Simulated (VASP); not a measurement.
## BaHfO3: single point with PBE

The system is BaHfO3.

```
CELL_PARAMETERS angstrom
4.16984 0.00000 0.00000
0.00000 4.16984 0.00000
0.00000 0.00000 4.16984
ATOMIC_POSITIONS crystal
Ba 0.50000 0.50000 0.50000
Hf 0.00000 0.00000 0.00000
O 0.00000 0.50000 0.00000
O 0.50000 0.00000 0.00000
O 0.00000 0.00000 0.50000
```

| Quantity | Value |
| --- | --- |
| Program | VASP 6.6.1 |
| Task | single point |
| Functional | PBE |
| Potentials or basis | VASP PAW PBE potentials, release 64 (Ba_sv, Hf_pv, O) |
| Cutoff | 520 eV |
| k mesh | 4 × 4 × 4 |
| Occupations | gaussian, width 0.1 eV |
| Spin | no spin polarisation |
| Dipole correction | no |
| Further INCAR settings | ALGO = Normal; EDIFF = 1e-06; NBANDS = 27 |

- Pressure: 3.8 GPa
- Band gap on the k mesh: 3.58 eV (least direct gap 3.80 eV)

Levels at points of the mesh, in eV from the valence-band top:
```csv
k point,band 15,band 16,band 17,band 18,band 19,band 20,band 21,band 22,band 23,band 24
"(0.00, 0.00, 0.00)",-0.98,-0.98,-0.21,-0.21,-0.21,3.58,3.58,3.58,4.70,4.70
"(0.50, 0.00, 0.00)",-1.73,-1.73,-1.69,-0.52,-0.52,4.15,6.37,6.37,6.51,6.78
"(0.50, 0.50, 0.00)",-2.43,-1.01,-0.92,-0.92,-0.08,6.27,6.27,6.61,6.93,8.11
"(0.50, 0.50, 0.50)",-2.52,-2.52,0.00,0.00,0.00,6.04,6.04,6.04,7.85,7.85
```

It took 38 s on 1 thread of Intel Xeon 8259CL (shared host), peak memory 0.15 GiB.

Caveat: the cell stands under pressure; spin-orbit coupling is left out, which moves the levels of the heavy elements. A k mesh can miss the band edges.
